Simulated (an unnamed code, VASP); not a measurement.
WS2: VASP beside the unnamed code

```
W S
1.0
     3.16868    0.00000    0.00000
    -1.58434    2.74415    0.00000
     0.00000    0.00000   23.87147
W S
1 2
Direct
  0.00000 0.00000 0.25524
  0.33333 0.66667 0.32196
  0.66667 0.33333 0.18851
```

Alike in both runs: task single point; functional PBE; dispersion D3(BJ); k mesh 12 × 12 × 1; occupations gaussian, width 0.1 eV; no spin polarisation.

```csv
,VASP,unnamed code
version,VASP 6.6.1,unnamed code
potentials or method,"VASP PAW PBE potentials, release 64 (W_sv, S), cutoff 400 eV","scalar-relativistic, plane waves, PAW"
valence electrons in the cell,26,26
```

|  | VASP | unnamed code | unnamed code less VASP |
| --- | --- | --- | --- |
| gap on the k mesh at the Fermi level (eV) | none | none | - |
| rms of the force components (eV/Å) | 0.017 | 0.017 | -0.0004 |

Atom by atom the forces differ by 0.000 eV/Å (rms over components). A gap of «none» marks a metal or a gap that the smearing closes.

Spin-orbit coupling is off throughout.

How long it took:

- unnamed code: 2.9 s of wall time on 4 threads of an Arm Neoverse N1, started by `dft run input.yaml --threads 4 --pin off --max-ram 12288MiB --backend cpu --events-out ev --progress --plain --runs-dir out`.

Each time is that of a single run on a host shared with other jobs, which can slow it. A time includes anything else that the run computed. The unnamed code was a development build. These times show the scale of the cost.
